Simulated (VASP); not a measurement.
# InP in VASP: notebook

Runs on InP. Level: PBE+D3(BJ). Tasks: single point.

All numbers are computed with VASP 6.6.1; they aren't measurements. Logs are shortened: lines on timing, memory, paths and dates and some standing lists are left out, and cuts for length are marked.

**1. The cell of the first run**

The cell holds a slab with vacuum, 2 atoms: a = 3.940 Å, b = 3.940 Å, c = 28.000 Å, α = 90.00°, β = 90.00°, γ = 120.00°.

**2. Single point, PBE+D3(BJ)**

INCAR reads:

```
  PREC = Accurate
  ENCUT = 400
  EDIFF = 1E-6
  ISMEAR = 0
  SIGMA = 0.02
  LREAL = F
  LASPH = T
  NELM = 120
  ALGO = Normal
  ISIF = 2
  LWAVE = F
  LCHARG = F
  LDIPOL = T
  IDIPOL = 3
  DIPOL = 0.5 0.5 0.500
  GGA = PE
  IVDW = 12
  NBANDS = 16
  GGA_COMPAT = F
  NELMDL = -8
```

KPOINTS reads:

```
regular mesh
0
Gamma
  9 9 1
```

POSCAR reads:

```
InP
1.0
    3.9400000000      0.0000000000      0.0000000000
   -1.9700000000      3.4121400909      0.0000000000
    0.0000000000      0.0000000000     28.0000000000
In P
1 1
Direct
    0.3333333333      0.6666666667      0.5076607143
    0.6666666667      0.3333333333      0.4923392857
```

Potentials or basis: VASP PAW PBE potentials, release 64 (In_d, P).

Command:

```console
cat potpaw_PBE.64/In_d/POTCAR potpaw_PBE.64/P/POTCAR > POTCAR
mpirun -np 1 vasp_std > vasp.out
```

OUTCAR:

```text
PREC = Accurate
   ENCUT = 400
   EDIFF = 1E-6
   ISMEAR = 0
   LREAL = F
   LASPH = T
   NELM = 120
   ISIF = 2
   GGA = PE
   IVDW = 12
   NELMDL = -8
 IVDW          = 12

 ion  position               nearest neighbor table
   1  0.333  0.667  0.508-   2 2.31   2 2.31   2 2.31
   2  0.667  0.333  0.492-   1 2.31   1 2.31   1 2.31

  LATTYP: Found a hexagonal cell.
 ALAT       =     3.9400000000
 C/A-ratio  =     7.1065989848

  Lattice vectors:

 A1 = (   3.9400000000,   0.0000000000,   0.0000000000)
 A2 = (  -1.9700000000,   3.4121400909,   0.0000000000)
 A3 = (   0.0000000000,   0.0000000000,  28.0000000000)

Analysis of symmetry for initial positions (statically):
=====================================================================
 Subroutine PRICEL returns:
 Original cell was already a primitive cell.

 Routine SETGRP: Setting up the symmetry group for a
 hexagonal supercell.

 Subroutine GETGRP returns: Found  6 space group operations
 (whereof  6 operations were pure point group operations)
 out of a pool of 24 trial point group operations.

The static configuration has the point symmetry C_3v.

Analysis of symmetry for dynamics (positions and initial velocities):
=====================================================================
 Subroutine PRICEL returns:
 Original cell was already a primitive cell.

 Routine SETGRP: Setting up the symmetry group for a
 hexagonal supercell.

 Subroutine GETGRP returns: Found  6 space group operations
 (whereof  6 operations were pure point group operations)
 out of a pool of 24 trial point group operations.

The dynamic configuration has the point symmetry C_3v.

 Subroutine INISYM returns: Found  6 space group operations
 (whereof  6 operations are pure point group operations),
 and found     1 'primitive' translations

----------------------------------------------------------------------------------------

                                     Primitive cell

  volume of cell :     376.4273

  direct lattice vectors                    reciprocal lattice vectors
     3.940000000  0.000000000  0.000000000     0.253807107  0.146535601  0.000000000
    -1.970000000  3.412140091  0.000000000     0.000000000  0.293071203  0.000000000
     0.000000000  0.000000000 28.000000000     0.000000000  0.000000000  0.035714286

  length of vectors
     3.940000000  3.940000000 28.000000000     0.293071203  0.293071203  0.035714286

  position of ions in fractional coordinates (direct lattice)
     0.333333333  0.666666667  0.507660714
     0.666666667  0.333333333  0.492339286

  ion indices of the primitive-cell ions
   primitive index   ion index
                 1           1
                 2           2

----------------------------------------------------------------------------------------

 KPOINTS: regular mesh

Automatic generation of k-mesh.
 Grid dimensions read from file:
 generate k-points for:    9    9    1

 Generating k-lattice:

  Cartesian coordinates                     Fractional coordinates (reciprocal lattice)
     0.028200790  0.016281733  0.000000000     0.111111111  0.000000000  0.000000000
     0.000000000  0.032563467  0.000000000     0.000000000  0.111111111  0.000000000
     0.000000000  0.000000000  0.035714286     0.000000000  0.000000000  1.000000000

  Length of vectors
     0.032563467  0.032563467  0.035714286

  Shift w.r.t. Gamma in fractional coordinates (k-lattice)
     0.000000000  0.000000000  0.000000000

 Subroutine IBZKPT returns following result:
 ===========================================

 Found     12 irreducible k-points:

 Following reciprocal coordinates:
            Coordinates               Weight
  0.000000  0.000000  0.000000      1.000000
  0.111111 -0.000000  0.000000      6.000000
  0.222222 -0.000000  0.000000      6.000000
  0.333333  0.000000  0.000000      6.000000
  0.444444 -0.000000  0.000000      6.000000
  0.111111  0.111111  0.000000      6.000000
  0.222222  0.111111  0.000000     12.000000
  0.333333  0.111111  0.000000     12.000000
  0.444444  0.111111  0.000000      6.000000
  0.222222  0.222222  0.000000      6.000000
  0.333333  0.222222  0.000000     12.000000
  0.333333  0.333333  0.000000      2.000000
   k-points           NKPTS =     12   k-points in BZ     NKDIM =     12   number of bands    NBANDS=     16
   number of dos      NEDOS =    301   number of ions     NIONS =      2
   total plane-waves  NPLWV = 150528
   dimension x,y,z NGX =    28 NGY =   28 NGZ =  192
   dimension x,y,z NGXF=    56 NGYF=   56 NGZF=  384
   ions per type =               1   1
   NGX,Y,Z   is equivalent  to a cutoff of  11.81, 11.81, 11.40 a.u.
   NGXF,Y,Z  is equivalent  to a cutoff of  23.63, 23.63, 22.80 a.u.
 SYSTEM =  unknown system
   PREC   = accura    normal or accurate (medium, high low for compatibility)
   ISTART =      0    job   : 0-new  1-cont  2-samecut
   ICHARG =      2    charge: 1-file 2-atom 10-const
   ISPIN  =      1    spin polarized calculation?
   LNONCOLLINEAR =      F non collinear calculations
   LSORBIT =      F    spin-orbit coupling
   LASPH  =      T    aspherical Exc in radial PAW
   ENCUT  =  400.0 eV  29.40 Ry    5.42 a.u.   6.43  6.43 45.66*2*pi/ulx,y,z
   NELM   =    120;   NELMIN=  2; NELMDL= -8     # of ELM steps
   EDIFF  = 0.1E-05   stopping-criterion for ELM
   LREAL  =      F    real-space projection
   EDIFFG = 0.1E-04   stopping-criterion for IOM
   NSW    =      0    number of steps for IOM
   IBRION =     -1    ionic relax: 0-MD 1-quasi-New 2-CG
   NFREE  =      0    steps in history (QN), initial steepest desc. (CG)
   ISIF   =      2    stress and relaxation
   ISYM   =      2    0-nonsym 1-usesym 2-fastsym
   POTIM  = 0.5000    time-step for ionic-motion
   TEBEG  =    0.0;   TEEND  =   0.0 temperature during run
   PSTRESS=    0.0 pullay stress
   NELECT =      18.0000    total number of electrons
   NUPDOWN=      -1.0000    fix difference up-down
   EMIN   =  10.00;   EMAX   =-10.00  energy-range for DOS
   EFERMI =   0.00;   METHOD = LEGACY
   ISMEAR =     0;   SIGMA  =   0.02  broadening in eV -4-tet -1-fermi 0-gaus
   EFERMI_NEDOS =   21; number of points for ismear=-14 and -15
   IALGO  =     38    algorithm
   IMIX   =      4    mixing-type and parameters
     AMIX     =   0.40;   BMIX     =  1.00
     AMIX_MAG =   1.60;   BMIX_MAG =  1.00
  volume/ion in A,a.u.               =     188.21      1270.13
  Fermi-wavevector in a.u.,A,eV,Ry     =   0.594208  1.122891  4.803991  0.353083
  Thomas-Fermi vector in A             =   1.643702
   LORBIT       =      0    0 simple, 1 ext, 2 COOP (PROOUT), +10 PAW based schemes
   GGA     = PE    functional components
   LHFCALC =     F    Hartree Fock is set to
   AEXX    =    0.0000 exact exchange contribution
   IVDW    =    12    specifies the selected vdW correction
   LEPSILON=     F    determine dielectric tensor
   LRPA    =     F    only Hartree local field effects (RPA)
 non-spin polarized calculation
 Gauss-broadening in eV      SIGMA  =   0.02
  energy-cutoff  :      400.00
  volume of cell :      376.43
 maximum number of plane-waves:      6897
 NGX is ok and might be reduce to    28
   NGX = 13   NGY = 13   NGZ = 91

 dipolmoment           0.000000      0.000000      0.000002 electrons x Angstroem

 number of electron      17.9999994 magnetization

 dipolmoment           0.000000      0.000000     -0.074004 electrons x Angstroem

 Free energy of the ion-electron system (eV)
  ---------------------------------------------------
  ext. energy  EPLUGINS =         0.00000000
  ---------------------------------------------------
  free energy    TOTEN  =        -7.09246006 eV

  energy without entropy =       -7.09246006  energy(sigma->0) =       -7.09246006

 E-fermi :  -3.4914     XC(G=0):  -1.6327

 val. band max:       -3.6319492386   @ k =   0.0000   0.0000   0.0000
 cond. band min:      -1.5752394208   @ k =   0.0000   0.0000   0.0000
 fundamental gap:      2.0567098178
 Fermi energy:        -3.4913961146

 k-point     1 :       0.0000    0.0000    0.0000
  band No.  band energies     occupation
      1     -18.0706      2.00000
      2     -17.8993      2.00000
      3     -17.8993      2.00000
      4     -17.6426      2.00000
      5     -17.6426      2.00000
      6     -14.4930      2.00000
[... 8 lines left out ...]
     15       1.6644      0.00000
     16       1.6648      0.00000

 k-point     2 :       0.1111   -0.0000    0.0000
  band No.  band energies     occupation
      1     -18.0718      2.00000
      2     -17.8882      2.00000
      3     -17.8830      2.00000
      4     -17.6493      2.00000
      5     -17.6424      2.00000
      6     -14.3676      2.00000
[... 8 lines left out ...]
     15       1.8057      0.00000
     16       2.1620      0.00000

 k-point     3 :       0.2222   -0.0000    0.0000
  band No.  band energies     occupation
      1     -18.0866      2.00000
      2     -17.8505      2.00000
      3     -17.8427      2.00000
      4     -17.6654      2.00000
      5     -17.6403      2.00000
      6     -13.9964      2.00000
[... 8 lines left out ...]
     15       2.5128      0.00000
     16       2.6876      0.00000

 k-point     4 :       0.3333    0.0000    0.0000
  band No.  band energies     occupation
      1     -18.1139      2.00000
      2     -17.8025      2.00000
      3     -17.8000      2.00000
      4     -17.6811      2.00000
      5     -17.6336      2.00000
      6     -13.4230      2.00000
[... 8 lines left out ...]
     15       3.2555      0.00000
     16       3.4324      0.00000
[... 96 lines left out ...]
 k-point    10 :       0.2222    0.2222    0.0000
  band No.  band energies     occupation
      1     -18.0986      2.00000
      2     -17.8241      2.00000
      3     -17.7686      2.00000
      4     -17.6824      2.00000
      5     -17.6387      2.00000
      6     -13.0983      2.00000
[... 8 lines left out ...]
     15       2.9832      0.00000
     16       3.3801      0.00000

 k-point    11 :       0.3333    0.2222    0.0000
  band No.  band energies     occupation
      1     -18.1003      2.00000
      2     -17.7968      2.00000
      3     -17.7662      2.00000
      4     -17.6827      2.00000
      5     -17.6437      2.00000
      6     -12.5896      2.00000
[... 8 lines left out ...]
     15       3.9735      0.00000
     16       4.2929      0.00000

 k-point    12 :       0.3333    0.3333    0.0000
  band No.  band energies     occupation
      1     -18.0905      2.00000
      2     -17.7850      2.00000
      3     -17.7758      2.00000
      4     -17.6766      2.00000
      5     -17.6559      2.00000
      6     -12.3776      2.00000
[... 8 lines left out ...]
     15       4.5149      0.00000
     16       5.0180      0.00000

------------------------ aborting loop because EDIFF is reached ----------------------------------------

 vacuum level on the upper side and lower side of the slab       (xc-potential included)        -0.493         0.482

 Edisp (eV)   -0.30124

 E8    (eV) :    -0.1425

  FORCE on cell =-STRESS in cart. coord.  units (eV):
  Direction    XX          YY          ZZ          XY          YZ          ZX
  --------------------------------------------------------------------------------------
  -------------------------------------------------------------------------------------
  Total       6.51906     6.51906     0.27296     0.00000     0.00000    -0.00000
  in kB      27.74691    27.74691     1.16177     0.00000     0.00000    -0.00000
  external pressure =       18.89 kB  Pullay stress =        0.00 kB

 VOLUME and BASIS-vectors are now :
 -----------------------------------------------------------------------------
  energy-cutoff  :      400.00
  volume of cell :      376.43
      direct lattice vectors                 reciprocal lattice vectors
     3.940000000  0.000000000  0.000000000     0.253807107  0.146535601  0.000000000
    -1.970000000  3.412140091  0.000000000     0.000000000  0.293071203  0.000000000
     0.000000000  0.000000000 28.000000000     0.000000000  0.000000000  0.035714286

 POSITION                                       TOTAL-FORCE (eV/Angst)
 -----------------------------------------------------------------------------------
     -0.00000      2.27476     14.21450        -0.000000     -0.000000      0.674167
      1.97000      1.13738     13.78550         0.000000      0.000000     -0.674167
 -----------------------------------------------------------------------------------
    total drift:                                0.000000      0.000000     -0.000571

  FREE ENERGIE OF THE ION-ELECTRON SYSTEM (eV)
  ---------------------------------------------------
  free  energy   TOTEN  =        -7.3937042234 eV

  energy  without entropy=       -7.3937042234  energy(sigma->0) =       -7.39370422

 vacuum level on the upper side and lower side of the slab         0.801         1.798
```

It took 2.2 min on 1 thread of Intel Xeon (Emerald Rapids), shared host; peak memory 0.4 GiB.

Results:

* Free energy: -7.3937 eV
* Largest force: 0.674 eV/Å
* Band gap on the k mesh: 2.06 eV
* Dispersion energy per atom: -0.151 eV

Forces on the atoms (eV/Å):
```
In   0.000  0.000  0.674
P    0.000  0.000 -0.674
```

Levels at points of the mesh, in eV from the valence-band top:
| k point | band 5 | band 6 | band 7 | band 8 | band 9 | band 10 | band 11 | band 12 | band 13 | band 14 |
| --- | --- | --- | --- | --- | --- | --- | --- | --- | --- | --- |
| (0.00, 0.00, 0.00) | -14.01 | -10.86 | -2.48 | 0.00 | 0.00 | 2.06 | 3.59 | 4.58 | 4.92 | 5.30 |

Caveat: spin-orbit coupling is left out, which moves the levels of the heavy elements.

**3. Single point, PBE+D3(BJ)**

This run uses another cell than the first one.

INCAR reads:

```
PREC     = Accurate       # precision mode
ENCUT    = 400            # plane-wave cutoff, eV
EDIFF    = 1E-6           # SCF threshold, eV
ISMEAR   = 0              # smearing method
SIGMA    = 0.02           # smearing width, eV
LREAL    = False          # projectors in reciprocal space
LASPH    = True           # aspherical terms in the spheres
NELM     = 120            # most SCF steps
ALGO     = Normal         # electronic algorithm
ISIF     = 2              # what is computed and relaxed
LWAVE    = False          # write WAVECAR
LCHARG   = True           # write CHGCAR
LDIPOL   = True         
IDIPOL   = 3            
DIPOL    = 0.5 0.5 0.500
GGA      = PE             # functional
IVDW     = 12             # dispersion correction
LELF     = True           # ELF
LVHAR    = True         
LVACPOTAV= True         
NBANDS   = 16             # bands
GGA_COMPAT= False        
NELMDL   = -8
```

KPOINTS reads:

```
Automatic mesh
0
Gamma
  9 9 1
```

POSCAR reads:

```
InP
1.0
    4.1430000000      0.0000000000      0.0000000000
   -2.0715000000      3.5879432479      0.0000000000
    0.0000000000      0.0000000000     28.0000000000
In P
1 1
Direct
    0.3333333333      0.6666666667      0.5127500000
    0.6666666667      0.3333333333      0.4872500000
```

Potentials or basis: VASP PAW PBE potentials, release 64 (In_d, P).

Command:

```console
cat potpaw_PBE.64/In_d/POTCAR potpaw_PBE.64/P/POTCAR > POTCAR
mpirun -np 1 vasp_std > vasp.out
```

Run time: 3 min. Hardware: 1 thread of Intel Xeon 8481C, shared host; peak memory 0.4 GiB.

It converged, with:

- Free energy: -7.7616 eV
- Largest force: 0.385 eV/Å
- Band gap on the k mesh: 1.47 eV
- Dispersion energy per atom: -0.133 eV

Forces on the atoms (eV/Å):
```
In   0.000  0.000 -0.385
P    0.000  0.000  0.385
```

Levels at points of the mesh, in eV from the valence-band top:
```
           k point  band 5  band 6  band 7  band 8  band 9  band 10  band 11  band 12  band 13  band 14
(0.00, 0.00, 0.00)  -13.81  -10.16   -2.44    0.00    0.00     1.47     3.02     4.35     4.82     5.15
```

Caveat: spin-orbit coupling is left out, which moves the levels of the heavy elements.
